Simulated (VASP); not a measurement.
Here is a VASP 6.6.1 calculation.

INCAR

```
SYSTEM = FeCo3
ALGO = Fast ; EDIFF = 1E-6
EDIFFG = -0.01 ; ENCUT = 600
GGA = PS ; IBRION = 2
ISIF = 3 ; ISMEAR = 0
LASPH = .TRUE. ; LCHARG = .FALSE.
LREAL = .FALSE. ; LWAVE = .FALSE.
NELM = 100 ; NSW = 80
PREC = Accurate ; SIGMA = 0.1
```

KPOINTS

```
k-points
0
G
  16 16 6
  0 0 0
```

Contents of POSCAR:

```
FeCo3
1.0
    2.4660100000      0.0000000000      0.0000000000
    0.0000000000      2.4660100000      0.0000000000
    0.0000000000      0.0000000000      7.0634590000
Fe Co
1 3
Direct
    0.0000000000      0.0000000000      0.0000000000
    0.5000000000      0.5000000000      0.7454040000
    0.0000000000      0.0000000000      0.5000000000
    0.5000000000      0.5000000000      0.2545960000
```

Potentials or basis: VASP PAW PBE potentials, release 64 (Fe, Co).

Launch:

```console
$ cat potpaw_PBE.64/Fe/POTCAR potpaw_PBE.64/Co/POTCAR > POTCAR
$ mpirun -np 1 vasp_std > vasp.out
```

Problem. Estimate the relaxed volume.

Solution. 9.83 Å³/atom.

Problem. Estimate the space group after relaxing (to 0.1 Å).

Solution. P4/mmm (No. 123).

Problem. Predict the band gap on the k mesh.

Solution. Zero (an odd number of electrons rules out a gap without spin polarisation).

Problem. Estimate the relaxed cell.

Solution. a = 2.402 Å, b = 2.402 Å, c = 6.820 Å, α = 90.00°, β = 90.00°, γ = 90.00°.

The path:
```
step  energy change (eV)  largest force (eV/Å)  pressure (GPa)  volume (Å³)
   1              0.0000                0.6042          -21.08        42.95
   2              0.3798                0.2718           49.47        34.76
   3             -0.2370                0.5649           -1.16        39.52
   4             -0.2737                0.5654            0.11        39.32
   5             -0.2738                0.5627            0.81        39.23
   6             -0.2927                0.1635            0.71        39.24
   7             -0.2944                0.0023            0.69        39.25
   8             -0.2942                0.0046           -1.06        39.48
   9             -0.2946                0.0010            0.00        39.34
```

Caveat: the highest band is partly filled, so the run has too few bands; the PAW data sets were made with another functional, which shifts forces and pressure a little; the run has no spin polarisation. Spin polarisation is off, so any magnetic state and its effect on volume and gap are missing.

Run time: the PBEsol cell relaxation behind this (4 atoms in its input) took 15 min of wall time on one MPI rank of AMD EPYC 9R45 (Zen 5). The host was shared, so the time is rough.
